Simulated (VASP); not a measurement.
# Ir (Fm-3m) in VASP: single point with PBEsol

Aim: the single point of Ir with PBEsol.

Everything below comes from runs of VASP 6.6.1. Logs are shortened: lines on timing, memory, paths and dates and some standing lists are left out, and cuts for length are marked.

## (1) The cell of the first run

The structure is cubic, space group Fm-3m (No. 225). Conventional cell: a = 3.830 Å, b = 3.830 Å, c = 3.830 Å, α = 90.00°, β = 90.00°, γ = 90.00°. Within 3.6 Å of Ir (site symmetry m-3m) lie 12 Ir at 2.71 Å.

## (2) Single point, PBEsol

INCAR

```
SYSTEM = Ir
PREC     = Accurate       ! precision mode
ENCUT    = 500            ! plane-wave cutoff, eV
EDIFF    = 1E-6           ! SCF threshold, eV
ISMEAR   = 0              ! smearing method
SIGMA    = 0.1            ! smearing width, eV
LREAL    = .False.        ! projectors in reciprocal space
LASPH    = .True.         ! aspherical terms in the spheres
NELM     = 120            ! most SCF steps
ALGO     = Normal         ! electronic algorithm
ISIF     = 2              ! what is computed and relaxed
LWAVE    = .False.        ! write WAVECAR
LCHARG   = .False.        ! write CHGCAR
GGA      = PS             ! functional
NBANDS   = 10             ! bands
GGA_COMPAT= .False.
```

KPOINTS

```
Automatic mesh
0
Gamma
  18 18 18
  0 0 0
```

POSCAR

```
Ir
1.0
    0.0000000000      1.9150345295      1.9150345295
    1.9150345295      0.0000000000      1.9150345295
    1.9150345295      1.9150345295      0.0000000000
Ir
1
Direct
    0.0000000000      0.0000000000      0.0000000000
```

Potentials or basis: VASP PAW PBE potentials, release 64 (Ir).

Command:

```sh
$ cat potpaw_PBE.64/Ir/POTCAR > POTCAR
$ mpirun -np 1 vasp_std > vasp.out
```

OUTCAR:

```text
SYSTEM = Ir
   PREC = Accurate
   ENCUT = 500
   EDIFF = 1E-6
   ISMEAR = 0
   LREAL = .False.
   LASPH = .True.
   NELM = 120
   ISIF = 2
   GGA = PS

 ion  position               nearest neighbor table
   1  0.000  0.000  0.000-

  LATTYP: Found a face centered cubic cell.
 ALAT       =     3.8300690590

  Lattice vectors:

 A1 = (   0.0000000000,   1.9150345295,   1.9150345295)
 A2 = (   1.9150345295,   0.0000000000,   1.9150345295)
 A3 = (   1.9150345295,   1.9150345295,   0.0000000000)

Analysis of symmetry for initial positions (statically):
=====================================================================
 Subroutine PRICEL returns:
 Original cell was already a primitive cell.

 Routine SETGRP: Setting up the symmetry group for a
 face centered cubic supercell.

 Subroutine GETGRP returns: Found 48 space group operations
 (whereof 48 operations were pure point group operations)
 out of a pool of 48 trial point group operations.

The static configuration has the point symmetry O_h .

Analysis of symmetry for dynamics (positions and initial velocities):
=====================================================================
 Subroutine PRICEL returns:
 Original cell was already a primitive cell.

 Routine SETGRP: Setting up the symmetry group for a
 face centered cubic supercell.

 Subroutine GETGRP returns: Found 48 space group operations
 (whereof 48 operations were pure point group operations)
 out of a pool of 48 trial point group operations.

The dynamic configuration has the point symmetry O_h .

 Subroutine INISYM returns: Found 48 space group operations
 (whereof 48 operations are pure point group operations),
 and found     1 'primitive' translations

----------------------------------------------------------------------------------------

                                     Primitive cell

  volume of cell :      14.0462

  direct lattice vectors                    reciprocal lattice vectors
     0.000000000  1.915034529  1.915034529    -0.261091898  0.261091898  0.261091898
     1.915034529  0.000000000  1.915034529     0.261091898 -0.261091898  0.261091898
     1.915034529  1.915034529  0.000000000     0.261091898  0.261091898 -0.261091898

  length of vectors
     2.708267804  2.708267804  2.708267804     0.452224433  0.452224433  0.452224433

  position of ions in fractional coordinates (direct lattice)
     0.000000000  0.000000000  0.000000000

  ion indices of the primitive-cell ions
   primitive index   ion index
                 1           1

----------------------------------------------------------------------------------------

 KPOINTS: Automatic mesh

Automatic generation of k-mesh.
 Grid dimensions read from file:
 generate k-points for:   18   18   18

 Generating k-lattice:

  Cartesian coordinates                     Fractional coordinates (reciprocal lattice)
    -0.014505105  0.014505105  0.014505105     0.055555556  0.000000000  0.000000000
     0.014505105 -0.014505105  0.014505105     0.000000000  0.055555556  0.000000000
     0.014505105  0.014505105 -0.014505105     0.000000000  0.000000000  0.055555556

  Length of vectors
     0.025123580  0.025123580  0.025123580

  Shift w.r.t. Gamma in fractional coordinates (k-lattice)
     0.000000000  0.000000000  0.000000000

 Subroutine IBZKPT returns following result:
 ===========================================

 Found    195 irreducible k-points:

 Following reciprocal coordinates:
            Coordinates               Weight
  0.000000  0.000000  0.000000      1.000000
  0.055556  0.000000  0.000000      8.000000
  0.111111  0.000000  0.000000      8.000000
  0.166667  0.000000  0.000000      8.000000
  0.222222  0.000000  0.000000      8.000000
  0.277778  0.000000  0.000000      8.000000
[... 16 lines left out ...]
 -0.277778  0.055556  0.000000     24.000000
 -0.222222  0.055556  0.000000     24.000000
 [... further k-points ...]
   k-points           NKPTS =    195   k-points in BZ     NKDIM =    195   number of bands    NBANDS=     10
   number of dos      NEDOS =    301   number of ions     NIONS =      1
   total plane-waves  NPLWV =   8000
   dimension x,y,z NGX =    20 NGY =   20 NGZ =   20
   dimension x,y,z NGXF=    40 NGYF=   40 NGZF=   40
   ions per type =               1
   NGX,Y,Z   is equivalent  to a cutoff of  12.28, 12.28, 12.28 a.u.
   NGXF,Y,Z  is equivalent  to a cutoff of  24.55, 24.55, 24.55 a.u.
 SYSTEM =  Ir
   PREC   = accura    normal or accurate (medium, high low for compatibility)
   ISTART =      0    job   : 0-new  1-cont  2-samecut
   ICHARG =      2    charge: 1-file 2-atom 10-const
   ISPIN  =      1    spin polarized calculation?
   LNONCOLLINEAR =      F non collinear calculations
   LSORBIT =      F    spin-orbit coupling
   LASPH  =      T    aspherical Exc in radial PAW
   ENCUT  =  500.0 eV  36.75 Ry    6.06 a.u.   4.94  4.94  4.94*2*pi/ulx,y,z
   NELM   =    120;   NELMIN=  2; NELMDL= -5     # of ELM steps
   EDIFF  = 0.1E-05   stopping-criterion for ELM
   LREAL  =      F    real-space projection
[... 7 lines left out ...]
   TEBEG  =    0.0;   TEEND  =   0.0 temperature during run
   PSTRESS=    0.0 pullay stress
   NELECT =       9.0000    total number of electrons
   NUPDOWN=      -1.0000    fix difference up-down
   EMIN   =  10.00;   EMAX   =-10.00  energy-range for DOS
   EFERMI =   0.00;   METHOD = LEGACY
   ISMEAR =     0;   SIGMA  =   0.10  broadening in eV -4-tet -1-fermi 0-gaus
   EFERMI_NEDOS =   21; number of points for ismear=-14 and -15
   IALGO  =     38    algorithm
   IMIX   =      4    mixing-type and parameters
     AMIX     =   0.40;   BMIX     =  1.00
     AMIX_MAG =   1.60;   BMIX_MAG =  1.00
  volume/ion in A,a.u.               =      14.05        94.79
  Fermi-wavevector in a.u.,A,eV,Ry     =   1.411353  2.667071 27.101690  1.991918
  Thomas-Fermi vector in A             =   2.533213
   LORBIT       =      0    0 simple, 1 ext, 2 COOP (PROOUT), +10 PAW based schemes
   GGA     = PS    functional components
   LHFCALC =     F    Hartree Fock is set to
   AEXX    =    0.0000 exact exchange contribution
   IVDW    =     0    specifies the selected vdW correction
   LEPSILON=     F    determine dielectric tensor
   LRPA    =     F    only Hartree local field effects (RPA)
 non-spin polarized calculation
 Gauss-broadening in eV      SIGMA  =   0.10
  energy-cutoff  :      500.00
  volume of cell :       14.05
 maximum number of plane-waves:       368
   NGX =  9   NGY =  9   NGZ =  9

 number of electron       9.0000000 magnetization

 Free energy of the ion-electron system (eV)
  ---------------------------------------------------
  ext. energy  EPLUGINS =         0.00000000
  ---------------------------------------------------
  free energy    TOTEN  =        -9.82322308 eV

  energy without entropy =       -9.81819947  energy(sigma->0) =       -9.82071127

 E-fermi :  10.4087     XC(G=0): -14.1437

 val. band max:       10.4015686604   @ k =   0.5000   0.2222   0.1111
 cond. band min:      10.4183572665   @ k =   0.3333   0.1111   0.0556
 fundamental gap:      0.0167886062
 Fermi energy:        10.4087081227

 k-point     1 :       0.0000    0.0000    0.0000
  band No.  band energies     occupation
      1      -0.8975      2.00000
      2       6.4249      2.00000
      3       6.4249      2.00000
      4       6.4249      2.00000
      5       9.1718      2.00000
      6       9.1719      2.00000
      7      24.6753      0.00000
      8      30.2920      0.00000
      9      30.2920      0.00000
     10      30.2920      0.00000

 k-point     2 :       0.0556    0.0000    0.0000
  band No.  band energies     occupation
      1      -0.7588      2.00000
      2       6.3496      2.00000
      3       6.4858      2.00000
      4       6.4858      2.00000
      5       9.1318      2.00000
      6       9.1318      2.00000
      7      24.9172      0.00000
      8      29.5386      0.00000
      9      30.5213      0.00000
     10      30.5213      0.00000

 k-point     3 :       0.1111    0.0000    0.0000
  band No.  band energies     occupation
      1      -0.3568      2.00000
      2       6.1563      2.00000
      3       6.6453      2.00000
      4       6.6453      2.00000
      5       9.0443      2.00000
      6       9.0443      2.00000
      7      25.5815      0.00000
      8      28.0732      0.00000
      9      31.1879      0.00000
     10      31.1879      0.00000

 k-point     4 :       0.1667    0.0000    0.0000
  band No.  band energies     occupation
      1       0.2591      2.00000
      2       5.9371      2.00000
      3       6.8249      2.00000
      4       6.8249      2.00000
      5       9.0094      2.00000
      6       9.0094      2.00000
      7      26.2659      0.00000
      8      26.7238      0.00000
      9      32.2286      0.00000
     10      32.2286      0.00000
[... 222 lines left out ...]
 k-point    22 :      -0.3333    0.0556    0.0000
  band No.  band energies     occupation
      1       2.2011      2.00000
      2       6.5235      2.00000
      3       6.6667      2.00000
      4       6.9290      2.00000
      5       9.9938      2.00000
      6      10.9091      0.00000
      7      21.1200      0.00000
      8      25.7082      0.00000
      9      31.1560      0.00000
     10      33.2377      0.00000

 k-point    23 :      -0.2778    0.0556    0.0000
  band No.  band energies     occupation
      1       1.9131      2.00000
      2       6.0897      2.00000
      3       6.7407      2.00000
      4       6.8508      2.00000
      5       9.3607      2.00000
      6      10.2913      1.90321
      7      22.9157      0.00000
      8      26.7287      0.00000
      9      32.2145      0.00000
     10      34.2141      0.00000

 k-point    24 :      -0.2222    0.0556    0.0000
  band No.  band energies     occupation
      1       1.3357      2.00000
      2       5.7448      2.00000
      3       6.8899      2.00000
      4       6.9838      2.00000
      5       8.8706      2.00000
      6       9.7446      2.00000
      7      24.5326      0.00000
      8      27.3646      0.00000
      9      32.4852      0.00000
     10      33.7091      0.00000

 [... further k-points ...]

------------------------ aborting loop because EDIFF is reached ----------------------------------------

  FORCE on cell =-STRESS in cart. coord.  units (eV):
  Direction    XX          YY          ZZ          XY          YZ          ZX
  --------------------------------------------------------------------------------------
  -------------------------------------------------------------------------------------
  Total        0.0897007      0.0897007      0.0897007     -0.0000000     -0.0000000      0.0000000
  in kB       10.2316772     10.2316772     10.2316772     -0.0000000     -0.0000000      0.0000000
  external PRESSURE =      10.2316772 kB  Pullay stress =       0.0000000 kB

 VOLUME and BASIS-vectors are now :
 -----------------------------------------------------------------------------
  energy-cutoff  :      500.00
  volume of cell :       14.05
      direct lattice vectors                 reciprocal lattice vectors
     0.000000000  1.915034529  1.915034529    -0.261091898  0.261091898  0.261091898
     1.915034529  0.000000000  1.915034529     0.261091898 -0.261091898  0.261091898
     1.915034529  1.915034529  0.000000000     0.261091898  0.261091898 -0.261091898

 POSITION                                       TOTAL-FORCE (eV/Angst)
 -----------------------------------------------------------------------------------
      0.00000      0.00000      0.00000         0.000000      0.000000      0.000000
 -----------------------------------------------------------------------------------
    total drift:                                0.000000      0.000000      0.000000

  FREE ENERGIE OF THE ION-ELECTRON SYSTEM (eV)
  ---------------------------------------------------
  free  energy   TOTEN  =        -9.8232230806 eV

  energy  without entropy=       -9.8181994686  energy(sigma->0) =       -9.82071127
```

Run time: 32 s. Hardware: 1 thread of Intel Xeon 8481C, shared host; peak memory 0.15 GiB.

What came out:

* Free energy: -9.8232 eV
* Pressure: 1.0 GPa
* Band gap on the k mesh: zero (an odd number of electrons rules out a gap without spin polarisation)

Caveat: the PAW data sets were made with another functional, which shifts forces and pressure a little; spin-orbit coupling is left out, which moves the levels of the heavy elements.
